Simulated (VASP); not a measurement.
# C (Fd-3m) in VASP: further runs, part 2 of 2

VASP 6.6.1. The steps go on from the part before.

### Step 4. Relaxation of cell and atoms, PBE, target pressure 10 GPa, at which the enthalpy is minimised

INCAR reads:

```
SYSTEM = C
PREC = Accurate ; ENCUT = 600
EDIFF = 1E-7 ; ISMEAR = 0
SIGMA = 0.01 ; LREAL = .FALSE.
LASPH = .TRUE. ; NELM = 120
ALGO = Normal ; ISIF = 3
LWAVE = .FALSE. ; LCHARG = .FALSE.
GGA = PE ; IBRION = 2
NSW = 100 ; EDIFFG = -0.03
PSTRESS = 100.0 ; GGA_COMPAT = .FALSE.
NELMIN = 4
```

KPOINTS reads:

```
regular mesh
0
G
  9 9 9
  0 0 0
```

POSCAR reads:

```
C
1.0
    0.0000000000      1.7833700000      1.7833700000
    1.7833700000      0.0000000000      1.7833700000
    1.7833700000      1.7833700000      0.0000000000
C
2
Direct
    0.5000000000      0.5000000000      0.5000000000
    0.7500000000      0.7500000000      0.7500000000
```

Potentials or basis: VASP PAW PBE potentials, release 64 (C).

The run is started by

```
$ cat potpaw_PBE.64/C/POTCAR > POTCAR
$ mpirun -np 1 vasp_std > vasp.out
```

OUTCAR:

```text
SYSTEM = C
   PREC = Accurate
   ENCUT = 600
   EDIFF = 1E-7
   ISMEAR = 0
   LREAL = .FALSE.
   LASPH = .TRUE.
   NELM = 120
   ISIF = 3
   GGA = PE
   IBRION = 2
   NSW = 100
   EDIFFG = -0.03
   PSTRESS = 100.0
   NELMIN = 4

 ion  position               nearest neighbor table
   1  0.500  0.500  0.500-   2 1.54   2 1.54   2 1.54   2 1.54
   2  0.750  0.750  0.750-   1 1.54   1 1.54   1 1.54   1 1.54

  LATTYP: Found a face centered cubic cell.
 ALAT       =     3.5667400000

  Lattice vectors:

 A1 = (   0.0000000000,   1.7833700000,   1.7833700000)
 A2 = (   1.7833700000,   0.0000000000,   1.7833700000)
 A3 = (   1.7833700000,   1.7833700000,   0.0000000000)

Analysis of symmetry for initial positions (statically):
=====================================================================
 Subroutine PRICEL returns:
 Original cell was already a primitive cell.

 Routine SETGRP: Setting up the symmetry group for a
 face centered cubic supercell.

 Subroutine GETGRP returns: Found 48 space group operations
 (whereof 24 operations were pure point group operations)
 out of a pool of 48 trial point group operations.

The static configuration has the point symmetry T_d .
 The point group associated with its full space group is O_h .

Analysis of symmetry for dynamics (positions and initial velocities):
=====================================================================
 Subroutine PRICEL returns:
 Original cell was already a primitive cell.

 Routine SETGRP: Setting up the symmetry group for a
 face centered cubic supercell.

 Subroutine GETGRP returns: Found 48 space group operations
 (whereof 24 operations were pure point group operations)
 out of a pool of 48 trial point group operations.

The dynamic configuration has the point symmetry T_d .
 The point group associated with its full space group is O_h .

 Subroutine INISYM returns: Found 48 space group operations
 (whereof 24 operations are pure point group operations),
 and found     1 'primitive' translations

----------------------------------------------------------------------------------------

                                     Primitive cell

  volume of cell :      11.3437

  direct lattice vectors                    reciprocal lattice vectors
     0.000000000  1.783370000  1.783370000    -0.280368067  0.280368067  0.280368067
     1.783370000  0.000000000  1.783370000     0.280368067 -0.280368067  0.280368067
     1.783370000  1.783370000  0.000000000     0.280368067  0.280368067 -0.280368067

  length of vectors
     2.522066041  2.522066041  2.522066041     0.485611737  0.485611737  0.485611737

  position of ions in fractional coordinates (direct lattice)
     0.500000000  0.500000000  0.500000000
     0.750000000  0.750000000  0.750000000

  ion indices of the primitive-cell ions
   primitive index   ion index
                 1           1
                 2           2

----------------------------------------------------------------------------------------

 KPOINTS: regular mesh

Automatic generation of k-mesh.
 Grid dimensions read from file:
 generate k-points for:    9    9    9

 Generating k-lattice:

  Cartesian coordinates                     Fractional coordinates (reciprocal lattice)
    -0.031152007  0.031152007  0.031152007     0.111111111  0.000000000  0.000000000
     0.031152007 -0.031152007  0.031152007     0.000000000  0.111111111  0.000000000
     0.031152007  0.031152007 -0.031152007     0.000000000  0.000000000  0.111111111

  Length of vectors
     0.053956860  0.053956860  0.053956860

  Shift w.r.t. Gamma in fractional coordinates (k-lattice)
     0.000000000  0.000000000  0.000000000

 Subroutine IBZKPT returns following result:
 ===========================================

 Found     35 irreducible k-points:

 Following reciprocal coordinates:
            Coordinates               Weight
  0.000000  0.000000  0.000000      1.000000
  0.111111  0.000000  0.000000      8.000000
  0.222222  0.000000  0.000000      8.000000
  0.333333  0.000000  0.000000      8.000000
  0.444444  0.000000  0.000000      8.000000
  0.111111  0.111111  0.000000      6.000000
[... 16 lines left out ...]
 -0.333333  0.333333  0.000000     12.000000
  0.444444  0.444444  0.000000      6.000000
 [... further k-points ...]
   k-points           NKPTS =     35   k-points in BZ     NKDIM =     35   number of bands    NBANDS=      8
   number of dos      NEDOS =    301   number of ions     NIONS =      2
   total plane-waves  NPLWV =   8000
   dimension x,y,z NGX =    20 NGY =   20 NGZ =   20
   dimension x,y,z NGXF=    40 NGYF=   40 NGZF=   40
   ions per type =               2
   NGX,Y,Z   is equivalent  to a cutoff of  13.18, 13.18, 13.18 a.u.
   NGXF,Y,Z  is equivalent  to a cutoff of  26.37, 26.37, 26.37 a.u.
 SYSTEM =  C
   PREC   = accura    normal or accurate (medium, high low for compatibility)
   ISTART =      0    job   : 0-new  1-cont  2-samecut
   ICHARG =      2    charge: 1-file 2-atom 10-const
   ISPIN  =      1    spin polarized calculation?
   LNONCOLLINEAR =      F non collinear calculations
   LSORBIT =      F    spin-orbit coupling
   LASPH  =      T    aspherical Exc in radial PAW
   ENCUT  =  600.0 eV  44.10 Ry    6.64 a.u.   5.04  5.04  5.04*2*pi/ulx,y,z
   NELM   =    120;   NELMIN=  4; NELMDL= -5     # of ELM steps
   EDIFF  = 0.1E-06   stopping-criterion for ELM
   LREAL  =      F    real-space projection
   EDIFFG = -.3E-01   stopping-criterion for IOM
   NSW    =    100    number of steps for IOM
   IBRION =      2    ionic relax: 0-MD 1-quasi-New 2-CG
   NFREE  =      1    steps in history (QN), initial steepest desc. (CG)
   ISIF   =      3    stress and relaxation
   ISYM   =      2    0-nonsym 1-usesym 2-fastsym
   POTIM  = 0.5000    time-step for ionic-motion
   TEBEG  =    0.0;   TEEND  =   0.0 temperature during run
   PSTRESS=  100.0 pullay stress
   NELECT =       8.0000    total number of electrons
   NUPDOWN=      -1.0000    fix difference up-down
   EMIN   =  10.00;   EMAX   =-10.00  energy-range for DOS
   EFERMI =   0.00;   METHOD = LEGACY
   ISMEAR =     0;   SIGMA  =   0.01  broadening in eV -4-tet -1-fermi 0-gaus
   EFERMI_NEDOS =   21; number of points for ismear=-14 and -15
   IALGO  =     38    algorithm
   IMIX   =      4    mixing-type and parameters
     AMIX     =   0.40;   BMIX     =  1.00
     AMIX_MAG =   1.60;   BMIX_MAG =  1.00
  volume/ion in A,a.u.               =       5.67        38.28
  Fermi-wavevector in a.u.,A,eV,Ry     =   1.457203  2.753714 28.891161  2.123440
  Thomas-Fermi vector in A             =   2.574032
   LORBIT       =      0    0 simple, 1 ext, 2 COOP (PROOUT), +10 PAW based schemes
   GGA     = PE    functional components
   LHFCALC =     F    Hartree Fock is set to
   AEXX    =    0.0000 exact exchange contribution
   IVDW    =     0    specifies the selected vdW correction
   LEPSILON=     F    determine dielectric tensor
   LRPA    =     F    only Hartree local field effects (RPA)
 conjugate gradient relaxation of ions
 non-spin polarized calculation
 Gauss-broadening in eV      SIGMA  =   0.01
  energy-cutoff  :      600.00
  volume of cell :       11.34
 maximum number of plane-waves:       385
   NGX =  9   NGY =  9   NGZ =  9

--------------------------------------- Ionic step        1  -------------------------------------------

 number of electron       7.9999999 magnetization

 Free energy of the ion-electron system (eV)
  ---------------------------------------------------
  ext. energy  EPLUGINS =         0.00000000
  ---------------------------------------------------
  free energy    TOTEN  =       -18.18982491 eV

  energy without entropy =      -18.18982491  energy(sigma->0) =      -18.18982491

 E-fermi :   9.9010     XC(G=0): -13.2506

 val. band max:        9.7286401027   @ k =   0.0000   0.0000   0.0000
 cond. band min:      13.8821017577   @ k =   0.3333   0.3333   0.0000
 fundamental gap:      4.1534616550
 Fermi energy:         9.9010490901

 k-point     1 :       0.0000    0.0000    0.0000
  band No.  band energies     occupation
      1     -11.7479      2.00000
      2       9.7286      2.00000
      3       9.7286      2.00000
      4       9.7286      2.00000
      5      15.3188      0.00000
      6      15.3188      0.00000
      7      15.3188      0.00000
      8      23.0600      0.00000
[... 326 lines left out ...]
  enthalpy is  TOTEN    =       -17.4773458501 eV   P V=        0.6786153657

--------------------------------------- Ionic step        3  -------------------------------------------

 number of electron       7.9999999 magnetization

 Free energy of the ion-electron system (eV)
  ---------------------------------------------------
  ext. energy  EPLUGINS =         0.00000000
  ---------------------------------------------------
  free energy    TOTEN  =       -18.18248701 eV

  energy without entropy =      -18.18248701  energy(sigma->0) =      -18.18248701

 E-fermi :  10.0759     XC(G=0): -13.3413

 val. band max:        9.9908460340   @ k =   0.0000   0.0000   0.0000
 cond. band min:      14.1854924494   @ k =   0.3333   0.3333   0.0000
 fundamental gap:      4.1946464154
 Fermi energy:        10.0758837502

 k-point     1 :       0.0000    0.0000    0.0000
  band No.  band energies     occupation
      1     -11.7292      2.00000
      2       9.9908      2.00000
      3       9.9908      2.00000
      4       9.9908      2.00000
      5      15.6307      0.00000
      6      15.6307      0.00000
      7      15.6307      0.00000
      8      23.7374      0.00000
[... 282 lines left out ...]
  FREE ENERGIE OF THE ION-ELECTRON SYSTEM (eV)
  ---------------------------------------------------
  free  energy   TOTEN  =       -18.1824870054 eV

  energy  without entropy=      -18.1824870054  energy(sigma->0) =      -18.18248701

  enthalpy is  TOTEN    =       -17.4871091761 eV   P V=        0.6953778293

 reached required accuracy - stopping structural energy minimisation
```

OSZICAR:

```text
N       E                     dE             d eps       ncg     rms          rms(c)
DAV:   1     0.161155983486E+01    0.16116E+01   -0.55618E+03   584   0.108E+03
DAV:   2    -0.187104033440E+02   -0.20322E+02   -0.19763E+02   936   0.123E+02
DAV:   3    -0.188273750996E+02   -0.11697E+00   -0.11697E+00   592   0.121E+01
[... 20 lines left out ...]
DAV:   2    -0.181832654208E+02    0.18783E-02   -0.15087E-03   616   0.385E-01    0.202E-01
DAV:   3    -0.181824937963E+02    0.77162E-03   -0.15323E-03   616   0.312E-01    0.310E-02
DAV:   4    -0.181824905419E+02    0.32544E-05   -0.30451E-06   560   0.245E-02    0.222E-02
DAV:   5    -0.181824870528E+02    0.34891E-05   -0.61758E-07   648   0.116E-02    0.679E-04
DAV:   6    -0.181824870054E+02    0.47410E-07   -0.23231E-09   320   0.589E-04
   3 F= -.17487109E+02 E0= -.17487109E+02  d E =-.530143E-02
```

CONTCAR:

```text
C
   1.00000000000000
    -0.0000000000000000    1.7726941394141862    1.7726941394141862
     1.7726941394141862    0.0000000000000000    1.7726941394141862
     1.7726941394141862    1.7726941394141862    0.0000000000000000
  C
     2
Direct
     0.5000000000000000    0.5000000000000000    0.5000000000000000
     0.7500000000000000    0.7500000000000000    0.7500000000000000

  0.00000000E+00  0.00000000E+00  0.00000000E+00
  0.00000000E+00  0.00000000E+00  0.00000000E+00
```

It took 6.7 s on 1 thread of AMD EPYC 7R43 (Zen 3), shared host; peak memory 0.08 GiB.

Results:

* Free energy: -18.1825 eV
* Relaxed volume: 5.57 Å³/atom
* Relaxed cell: a = 2.507 Å, b = 2.507 Å, c = 2.507 Å, α = 60.00°, β = 60.00°, γ = 60.00°
* Space group after relaxing (to 0.1 Å): Fd-3m (No. 227)
* Energy change on relaxing (the run minimises the enthalpy): +3.7 meV/atom
* Ionic steps: 3
* Pressure after relaxing: 10.0 GPa
* Band gap on the k mesh: 4.19 eV (least direct gap 5.64 eV)

Step by step:
```
step  energy change (eV)  largest force (eV/Å)  pressure (GPa)  volume (Å³)
   1              0.0000                0.0000            1.78        11.34
   2              0.0339                0.0000           21.92        10.87
   3              0.0073                0.0000            9.96        11.14
```

Final structure:
```yaml
crystal:
  lattice:
    - [0.00000, 1.77269, 1.77269]
    - [1.77269, 0.00000, 1.77269]
    - [1.77269, 1.77269, 0.00000]
  atoms:
    - { symbol: C, position: [0.50000, 0.50000, 0.50000] }
    - { symbol: C, position: [0.75000, 0.75000, 0.75000] }
```

Caveat: the cell is relaxed towards a set pressure, so the run minimises the enthalpy, not the energy; an odd mesh through Γ misses points on the zone boundary, where band edges can lie.

### Step 5. Overview

```tsv
cell	gap on the mesh (eV)	pressure (GPa)
relaxed to 2 GPa	4.15	1.8
relaxed to 5 GPa	4.17	5.0
relaxed to 10 GPa	4.19	10.0
```

Alike in all rows: task relaxation of cell and atoms; level PBE; potentials or basis VASP PAW PBE potentials, release 64 (C); no spin polarisation; k mesh 9 × 9 × 9; cutoff (eV) 600; smearing gaussian 0.01 eV.

Caveats: the cell is relaxed towards a set pressure, so the run minimises the enthalpy, not the energy; an odd mesh through Γ misses points on the zone boundary, where band edges can lie; the relaxation stopped at its first step, so nothing moved (at least some runs).

Absolute energies hang on the potentials; compare differences alone.
